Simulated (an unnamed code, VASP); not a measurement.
Two plane-wave programs on GaSb3

INCAR

```
SYSTEM = GaSb3
ALGO = Normal
EDIFF = 1E-7
ENCUT = 520
GGA = PE
ISIF = 2
ISMEAR = 0
IVDW = 12
LASPH = .True.
LCHARG = .True.
LELF = .True.
LREAL = .False.
LVHAR = .True.
LWAVE = .False.
NBANDS = 22
NELM = 100
PREC = Accurate
SIGMA = 0.15
```

Contents of KPOINTS:

```
k-points
0
Gamma
  10 10 10
  0 0 0
```

The input POSCAR:

```
GaSb3
1.0
    0.0000000000      3.7940529411      3.6481278280
    3.7940529411      0.0000000000      3.6481278280
    3.7940529411      3.7940529411      0.0000000000
Ga Sb
1 3
Direct
    0.0000000000      0.0000000000      0.0000000000
    0.2500000000      0.2500000000      0.2500000000
    0.7500000000      0.7500000000      0.7500000000
    0.5000000000      0.5000000000      0.5000000000
```

Input for the unnamed code:

```yaml
crystal:
  lattice:
    - [0.0, 3.7940529411, 3.648127828]
    - [3.7940529411, 0.0, 3.648127828]
    - [3.7940529411, 3.7940529411, 0.0]
  atoms:
    - { symbol: Ga, position: [0.0, 0.0, 0.0] }
    - { symbol: Sb, position: [0.25, 0.25, 0.25] }
    - { symbol: Sb, position: [0.75, 0.75, 0.75] }
    - { symbol: Sb, position: [0.5, 0.5, 0.5] }
basis:
  ecutwfc: 420
kpoints:
  mp_grid: { grid: [10, 10, 10] }
hamiltonian:
  xc: pbe
  pseudopotentials: { kind: paw, paw: { folder: soft_1 } }
  dispersion: d3bj
scf:
  occupations: { method: gaussian, width: 0.15 }
output:
  forces: true
  stress: true
  eigenvalues: true
```

Change from the starting cell: mode 4 frozen in at +0.000 Å, equal normal strain along x and y +0.0400.

Alike in both runs: task single point; functional PBE; dispersion D3(BJ); k mesh 10 × 10 × 10; occupations gaussian, width 0.15 eV; no spin polarisation.

|  | VASP | unnamed code |
| --- | --- | --- |
| version | VASP 6.6.1 | unnamed code |
| potentials or method | VASP PAW PBE potentials, release 64 (Ga_d, Sb) | scalar-relativistic, plane waves, PAW |
| plane-wave cutoff (eV) | 520 | 420 |
| valence electrons in the cell | 28 | 58 |

|  | VASP | unnamed code | unnamed code less VASP |
| --- | --- | --- | --- |
| gap on the k mesh at the Fermi level (eV) | none | none | - |
| pressure (GPa) | -4.0 | -3.9 | +0.08 |
| traceless stress, the component that is largest in VASP (GPa) | 0.39 | 0.39 | +0.001 |

A gap of «none» marks a metal or a gap that the smearing closes. VASP's potentials hold 28 valence electrons a cell and the unnamed code's 58, so a difference there can come from the potentials and not from the codes.

Neither program's run includes spin-orbit coupling.

How long it took:

|  | unnamed code | VASP |
| --- | --- | --- |
| wall time | 20 s | not given |
| run on | 2 threads | 1 core |
| processor | Arm Neoverse N1 | Intel Xeon 6975P-C (Granite Rapids) |
| launch command | `dft run input.yaml --threads 2 --pin off --max-ram 4096MiB --backend cpu --events-out ev --progress --plain --runs-dir out` | `mpirun -np 1 vasp_std > vasp.out` |

Each time is that of a single run on a host shared with other jobs, which can slow it. A run may also have computed things that aren't shown. The unnamed code was a development build.
